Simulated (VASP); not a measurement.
# Sc2NbAl3V6N12 (P1) in VASP: further runs

Sc2NbAl3V6N12 is run at these levels: PBE; tasks: single point.

Everything below comes from runs of VASP 6.6.1. Logs are shortened: lines on timing, memory, paths and dates and some standing lists are left out, and cuts for length are marked.

**1. The cell of the first run**

The typed cell holds 24 atoms: a = 5.940 Å, b = 5.944 Å, c = 7.238 Å, α = 90.05°, β = 89.95°, γ = 119.15°.

**2. Single point, PBE**

File INCAR:

```
PREC     = Accurate       # precision mode
ENCUT    = 520            # plane-wave cutoff, eV
EDIFF    = 1E-7           # SCF threshold, eV
ISMEAR   = 0              # smearing method
SIGMA    = 0.1            # smearing width, eV
LREAL    = Auto         
LASPH    = True           # aspherical terms in the spheres
NELM     = 80             # most SCF steps
ALGO     = Normal         # electronic algorithm
ISIF     = 2              # what is computed and relaxed
LWAVE    = False          # write WAVECAR
LCHARG   = False          # write CHGCAR
GGA      = PE             # functional
ISYM     = 0            
NBANDS   = 109            # bands
```

File KPOINTS:

```
Automatic mesh
0
Gamma
  4 4 3
```

File POSCAR:

```
Sc2NbAl3V6N12
1.0
   -4.2194900730     -4.1813647285      0.0338221458
   -0.0355411784      4.1830532828      4.2225981545
   -4.1801897259      4.1759858064     -4.1800788165
N Al Sc V Nb
12 3 2 6 1
Direct
    0.1663887425      0.3450688007      0.8177397012
    0.6645033080      0.3177156917      0.8396675077
    0.4957051944      0.5020535545      0.5030638831
    0.0275108757      0.5305958417      0.4992491186
    0.3244605519      0.6773123558      0.1709369686
    0.8473666004      0.6665500245      0.1794253407
    0.1769819018      0.8275595231      0.8277382243
    0.6556773795      0.8369234217      0.8214737338
    0.4834704548      0.9904450495      0.5042675898
    0.0199595544      0.0102059987      0.5046780564
    0.3364832826      0.1573457660      0.1771937814
    0.8148602725      0.1612122774      0.1598532274
    0.4858677922      0.9888494052      0.9965047887
    0.3338273473      0.6708410468      0.6758450146
    0.1759684892      0.8471405057      0.3317365958
    1.0004594405      0.9993915243      0.9842790506
    0.4967748659      0.4956341353      0.0054048250
    0.8305829292      0.1919255735      0.6545708318
    0.3711045160      0.1923439828      0.6565830950
    0.6873569552      0.3333625371      0.3474630217
    0.1325858723      0.3307071354      0.3357253419
    0.9847873985      0.4823665396      0.0109184103
    0.8242673959      0.6312853541      0.6626778439
    0.6812402378      0.8485089152      0.3445137796
```

Potentials or basis: VASP PAW PBE potentials, release 64 (N, Al, Sc_sv, V_sv, Nb_sv).

The run is started by

```
> cat potpaw_PBE.64/N/POTCAR potpaw_PBE.64/Al/POTCAR potpaw_PBE.64/Sc_sv/POTCAR potpaw_PBE.64/V_sv/POTCAR potpaw_PBE.64/Nb_sv/POTCAR > POTCAR
> mpirun -np 1 vasp_std > vasp.out
```

OUTCAR:

```text
PREC = Accurate
   ENCUT = 520
   EDIFF = 1E-7
   ISMEAR = 0
   LREAL = Auto
   LASPH = True
   NELM = 80
   ISIF = 2
   GGA = PE
   ISYM = 0

 ion  position               nearest neighbor table
   1  0.166  0.345  0.818-  14 1.98  18 2.11  22 2.15  16 2.16  19 2.18  17 2.19
   2  0.665  0.318  0.840-  18 2.01  19 2.02  13 2.05  23 2.07  22 2.07  17 2.14
   3  0.496  0.502  0.503-  19 1.96  23 2.07  14 2.10  24 2.14  20 2.16  21 2.24
   4  0.028  0.531  0.499-  23 1.98  21 1.98  14 2.04  15 2.04  20 2.09  18 2.10
   5  0.324  0.677  0.171-  15 2.00  13 2.05  22 2.12  21 2.16  17 2.17  24 2.24
   6  0.847  0.667  0.179-  15 2.03  22 2.05  20 2.11  24 2.15  17 2.21  16 2.23
   7  0.177  0.828  0.828-  14 1.95  13 2.02  16 2.11  23 2.19  22 2.23  19 2.27
   8  0.656  0.837  0.821-  14 1.98  13 2.08  16 2.14  18 2.20  17 2.22  23 2.24
   9  0.483  0.990  0.504-  19 1.97  15 2.03  14 2.07  24 2.10  18 2.11  20 2.12
  10  0.020  0.010  0.505-  15 2.06  21 2.08  24 2.11  19 2.13  18 2.19  23 2.28
  11  0.336  0.157  0.177-  15 1.96  13 2.09  17 2.15  20 2.20  16 2.23  21 2.25
  12  0.815  0.161  0.160-  22 1.99  20 2.05  13 2.08  21 2.09  24 2.11  16 2.19
  13  0.486  0.989  0.997-   7 2.02   5 2.05   2 2.05  12 2.08   8 2.08  11 2.09  14 2.85  15 2.91
                            16 2.92  17 2.96  19 2.97  17 2.98  22 2.99  16 3.03  22 3.03  24 3.06
  14  0.334  0.671  0.676-   7 1.95   8 1.98   1 1.98   4 2.04   9 2.07   3 2.10  13 2.85  23 2.92
                            17 2.95  19 2.96  18 2.96  24 3.00  19 3.00  15 3.02  22 3.03  21 3.04
  15  0.176  0.847  0.332-  11 1.96   5 2.00   9 2.03   6 2.03   4 2.04  10 2.06  13 2.91  24 2.94
                            21 2.95  19 2.96  22 3.00  24 3.00  20 3.01  21 3.01  20 3.02  23 3.02
  16  0.000  0.999  0.984-   7 2.11   8 2.14   1 2.16  12 2.19   6 2.23  11 2.23  13 2.92  22 2.92
                            17 2.99  23 3.01  18 3.03  15 3.03  13 3.03  22 3.04  17 3.04  19 3.05
  17  0.497  0.496  0.005-   2 2.14  11 2.15   5 2.17   1 2.19   6 2.21   8 2.22  22 2.94  14 2.95
                            13 2.96  19 2.98  13 2.98  16 2.99  22 3.00  23 3.01  16 3.04  21 3.05
  18  0.831  0.192  0.655-   2 2.01   4 2.10   1 2.11   9 2.11  10 2.19   8 2.20  23 2.63  20 2.66
                            19 2.73  21 2.79  24 2.87  14 2.96  16 3.03  13 3.06  14 3.07
  19  0.371  0.192  0.657-   3 1.96   9 1.97   2 2.02  10 2.13   1 2.18   7 2.27  23 2.69  18 2.73
                            20 2.77  15 2.96  14 2.96  13 2.97  17 2.98  14 3.00  16 3.05
  20  0.687  0.333  0.347-  12 2.05   4 2.09   6 2.11   9 2.12   3 2.16  11 2.20  21 2.65  18 2.66
                            23 2.76  19 2.77  24 2.86  22 2.88  15 3.01  15 3.02  17 3.07  13 3.11
  21  0.133  0.331  0.336-   4 1.98  10 2.08  12 2.09   5 2.16   3 2.24  11 2.25  20 2.65  18 2.79
                            22 2.81  24 2.81  15 2.95  15 3.01  14 3.04  17 3.05  16 3.07
  22  0.985  0.482  0.011-  12 1.99   6 2.05   2 2.07   5 2.12   1 2.15   7 2.23  21 2.81  20 2.88
                            16 2.92  17 2.94  13 2.99  15 3.00  17 3.00  14 3.03  13 3.03  16 3.04
  23  0.824  0.631  0.663-   4 1.98   3 2.07   2 2.07   7 2.19   8 2.24  10 2.28  18 2.63  19 2.69
                            20 2.76  14 2.92  24 2.96  17 3.01  16 3.01  15 3.02  14 3.04
  24  0.681  0.849  0.345-   9 2.10  10 2.11  12 2.11   3 2.14   6 2.15   5 2.24  21 2.81  20 2.86
                            18 2.87  15 2.94  23 2.96  15 3.00  14 3.00  13 3.06  17 3.06  16 3.09

IMPORTANT INFORMATION: All symmetrisations will be switched off!
NOSYMM: (Re-)initialisation of all symmetry stuff for point group C_1.

----------------------------------------------------------------------------------------

                                     Primitive cell

  volume of cell :     223.1982

  direct lattice vectors                    reciprocal lattice vectors
    -4.219490073 -4.181364729  0.033822146    -0.157344441 -0.079748955  0.077677749
    -0.035541178  4.183053283  4.222598154    -0.077676210  0.079656470  0.157256744
    -4.180189726  4.175985806 -4.180078817    -0.079739440  0.079821458 -0.079745084

  length of vectors
     5.940458855  5.943865166  7.237810616     0.192745951  0.192635485  0.138163388

  position of ions in fractional coordinates (direct lattice)
     0.166388742  0.345068801  0.817739701
     0.664503308  0.317715692  0.839667508
     0.495705194  0.502053555  0.503063883
     0.027510876  0.530595842  0.499249119
     0.324460552  0.677312356  0.170936969
     0.847366600  0.666550024  0.179425341
[... 16 lines left out ...]
     0.824267396  0.631285354  0.662677844
     0.681240238  0.848508915  0.344513780

  ion indices of the primitive-cell ions
   primitive index   ion index
                 1           1
                 2           2
                 3           3
                 4           4
                 5           5
                 6           6
[... 16 lines left out ...]
                23          23
                24          24

----------------------------------------------------------------------------------------

 KPOINTS: Automatic mesh

Automatic generation of k-mesh.
 Grid dimensions read from file:
 generate k-points for:    4    4    3

 Generating k-lattice:

  Cartesian coordinates                     Fractional coordinates (reciprocal lattice)
    -0.039336110 -0.019937239  0.019419437     0.250000000  0.000000000 -0.000000000
    -0.019419052  0.019914118  0.039314186     0.000000000  0.250000000  0.000000000
    -0.026579813  0.026607153 -0.026581695    -0.000000000  0.000000000  0.333333333

  Length of vectors
     0.048186488  0.048158871  0.046054463

  Shift w.r.t. Gamma in fractional coordinates (k-lattice)
     0.000000000  0.000000000  0.000000000

 Subroutine IBZKPT returns following result:
 ===========================================

 Found     26 irreducible k-points:

 Following reciprocal coordinates:
            Coordinates               Weight
  0.000000  0.000000  0.000000      1.000000
  0.250000  0.000000  0.000000      2.000000
  0.500000  0.000000  0.000000      1.000000
  0.000000  0.250000  0.000000      2.000000
  0.250000  0.250000  0.000000      2.000000
  0.500000  0.250000  0.000000      2.000000
[... 16 lines left out ...]
  0.000000 -0.250000  0.333333      2.000000
  0.250000 -0.250000  0.333333      2.000000
 [... further k-points ...]
   k-points           NKPTS =     26   k-points in BZ     NKDIM =     26   number of bands    NBANDS=    109
   number of dos      NEDOS =    301   number of ions     NIONS =     24
   total plane-waves  NPLWV = 124416
   dimension x,y,z NGX =    48 NGY =   48 NGZ =   54
   dimension x,y,z NGXF=    96 NGYF=   96 NGZF=  108
   ions per type =              12   3   2   6   1
   NGX,Y,Z   is equivalent  to a cutoff of  13.43, 13.43, 12.40 a.u.
   NGXF,Y,Z  is equivalent  to a cutoff of  26.87, 26.85, 24.81 a.u.
 SYSTEM =  unknown system
   PREC   = accura    normal or accurate (medium, high low for compatibility)
   ISTART =      0    job   : 0-new  1-cont  2-samecut
   ICHARG =      2    charge: 1-file 2-atom 10-const
   ISPIN  =      1    spin polarized calculation?
   LNONCOLLINEAR =      F non collinear calculations
   LSORBIT =      F    spin-orbit coupling
   LASPH  =      T    aspherical Exc in radial PAW
   ENCUT  =  520.0 eV  38.22 Ry    6.18 a.u.  11.05 11.05 13.46*2*pi/ulx,y,z
   NELM   =     80;   NELMIN=  2; NELMDL= -5     # of ELM steps
   EDIFF  = 0.1E-06   stopping-criterion for ELM
   LREAL  =      T    real-space projection
   EDIFFG = 0.1E-05   stopping-criterion for IOM
   NSW    =      0    number of steps for IOM
   IBRION =     -1    ionic relax: 0-MD 1-quasi-New 2-CG
   NFREE  =      0    steps in history (QN), initial steepest desc. (CG)
   ISIF   =      2    stress and relaxation
   ISYM   =      0    0-nonsym 1-usesym 2-fastsym
   POTIM  = 0.5000    time-step for ionic-motion
   TEBEG  =    0.0;   TEEND  =   0.0 temperature during run
   PSTRESS=    0.0 pullay stress
   NELECT =     182.0000    total number of electrons
   NUPDOWN=      -1.0000    fix difference up-down
   EMIN   =  10.00;   EMAX   =-10.00  energy-range for DOS
   EFERMI =   0.00;   METHOD = LEGACY
   ISMEAR =     0;   SIGMA  =   0.10  broadening in eV -4-tet -1-fermi 0-gaus
   EFERMI_NEDOS =   21; number of points for ismear=-14 and -15
   IALGO  =     38    algorithm
   IMIX   =      4    mixing-type and parameters
     AMIX     =   0.40;   BMIX     =  1.00
     AMIX_MAG =   1.60;   BMIX_MAG =  1.00
  volume/ion in A,a.u.               =       9.30        62.76
  Fermi-wavevector in a.u.,A,eV,Ry     =   1.529449  2.890240 31.826948  2.339215
  Thomas-Fermi vector in A             =   2.637069
   LORBIT       =      0    0 simple, 1 ext, 2 COOP (PROOUT), +10 PAW based schemes
   GGA     = PE    functional components
   LHFCALC =     F    Hartree Fock is set to
   AEXX    =    0.0000 exact exchange contribution
   IVDW    =     0    specifies the selected vdW correction
   LEPSILON=     F    determine dielectric tensor
   LRPA    =     F    only Hartree local field effects (RPA)
 non-spin polarized calculation
 Gauss-broadening in eV      SIGMA  =   0.10
  energy-cutoff  :      520.00
  volume of cell :      223.20
 maximum number of plane-waves:      6029
 NGX is ok and might be reduce to    48
   NGX = 23   NGY = 23   NGZ = 27

 number of electron     182.0000009 magnetization

 Free energy of the ion-electron system (eV)
  ---------------------------------------------------
  ext. energy  EPLUGINS =         0.00000000
  ---------------------------------------------------
  free energy    TOTEN  =      -215.89140073 eV

  energy without entropy =     -215.84498896  energy(sigma->0) =     -215.86819485

 E-fermi :  10.7318     XC(G=0): -12.9042

 val. band max:       10.7289189190   @ k =   0.0000   0.2500   0.0000
 cond. band min:      10.7445234989   @ k =   0.2500   0.0000   0.0000
 fundamental gap:      0.0156045799
 Fermi energy:        10.7317851572

 k-point     1 :       0.0000    0.0000    0.0000
  band No.  band energies     occupation
      1     -54.5047      2.00000
      2     -54.5009      2.00000
      3     -54.4243      2.00000
      4     -54.3854      2.00000
      5     -54.1833      2.00000
      6     -54.1505      2.00000
[... 2533 lines left out ...]
    102      12.0234      0.00000
    103      12.1459      0.00000

 [... further k-points ...]

 [bands above 103 left out]

------------------------ aborting loop because EDIFF is reached ----------------------------------------

  FORCE on cell =-STRESS in cart. coord.  units (eV):
  Direction    XX          YY          ZZ          XY          YZ          ZX
  --------------------------------------------------------------------------------------
  -------------------------------------------------------------------------------------
  Total        0.6251786      0.7748729      0.6762275      0.0029496     -0.0111609      0.0633225
  in kB        4.4877009      5.5622469      4.8541436      0.0211727     -0.0801158      0.4545458
  external PRESSURE =       4.9680305 kB  Pullay stress =       0.0000000 kB

 VOLUME and BASIS-vectors are now :
 -----------------------------------------------------------------------------
  energy-cutoff  :      520.00
  volume of cell :      223.20
      direct lattice vectors                 reciprocal lattice vectors
    -4.219490073 -4.181364729  0.033822146    -0.157344441 -0.079748955  0.077677749
    -0.035541178  4.183053283  4.222598154    -0.077676210  0.079656470  0.157256744
    -4.180189726  4.175985806 -4.180078817    -0.079739440  0.079821458 -0.079745084

 POSITION                                       TOTAL-FORCE (eV/Angst)
 -----------------------------------------------------------------------------------
     -4.13265      4.16258     -1.95550         0.026899     -0.014053      0.047203
     -6.32513      2.05693     -2.14582        -0.015093     -0.018307     -0.041509
     -4.21237      2.12818      0.03389         0.017095      0.014918      0.057913
     -2.22190      4.18933      0.15452        -0.032823      0.010643      0.028514
     -2.10768      2.19038      2.15646        -0.027068      0.055193      0.014474
     -4.34918     -0.00566      2.09322        -0.043327      0.044819     -0.014983
[... 16 lines left out ...]
     -6.27054      1.96147     -0.07650        -0.021834      0.035412      0.039354
     -4.34478      2.13953      2.16586         0.002983     -0.000427     -0.004744
 -----------------------------------------------------------------------------------
    total drift:                                0.004537      0.006047      0.013984

  FREE ENERGIE OF THE ION-ELECTRON SYSTEM (eV)
  ---------------------------------------------------
  free  energy   TOTEN  =      -215.8914007346 eV

  energy  without entropy=     -215.8449889595  energy(sigma->0) =     -215.86819485
```

Run time: 81 min. Hardware: 1 thread of Intel Xeon 8259CL, shared host; peak memory 0.62 GiB.

What came out:

```yaml
Free_energy: -215.8914 eV
Pressure: 0.5 GPa
Largest_force: 0.068 eV/Å
Band_gap_on_the_k_mesh: zero (bands 91 and 92 overlap by 0.18 eV)
```

Forces in eV/Å, atoms in the order of the input:
```
N    0.027 -0.014  0.047
N   -0.015 -0.018 -0.042
N    0.017  0.015  0.058
N   -0.033  0.011  0.029
N   -0.027  0.055  0.014
N   -0.043  0.045 -0.015
N   -0.018 -0.060 -0.001
N    0.051  0.003  0.023
N    0.014 -0.045 -0.024
N    0.043 -0.012 -0.010
N   -0.031 -0.009 -0.053
N    0.027  0.012 -0.062
Al   0.004 -0.002  0.013
Al   0.007  0.018  0.019
Al   0.002 -0.004 -0.001
Sc   0.005 -0.006 -0.006
Sc  -0.009  0.012  0.006
V   -0.010 -0.039 -0.024
V    0.019  0.037 -0.053
V    0.026 -0.008  0.011
V   -0.011 -0.025  0.019
V   -0.027 -0.002  0.017
V   -0.022  0.035  0.039
Nb   0.003  0.000 -0.005
```

Levels at points of the mesh, in eV from the Fermi level:
| k point | band 88 | band 89 | band 90 | band 91 | band 92 | band 93 | band 94 | band 95 |
| --- | --- | --- | --- | --- | --- | --- | --- | --- |
| (0.00, 0.00, 0.00) | -0.76 | -0.66 | -0.48 | -0.08 | 0.13 | 0.24 | 0.43 | 0.52 |
| (0.50, 0.00, 0.00) | -0.78 | -0.43 | -0.26 | -0.12 | 0.09 | 0.19 | 0.41 | 0.62 |
| (0.00, 0.50, 0.00) | -0.71 | -0.48 | -0.25 | -0.12 | 0.04 | 0.28 | 0.48 | 0.60 |
| (0.50, 0.50, 0.00) | -0.87 | -0.47 | -0.24 | -0.11 | 0.10 | 0.25 | 0.37 | 0.55 |

Caveat: the run has no spin polarisation. With open d or f shells a metallic result of PBE can be an artefact of self-interaction; +U or a hybrid may open a gap.

(Continued in part 2 of 2.)
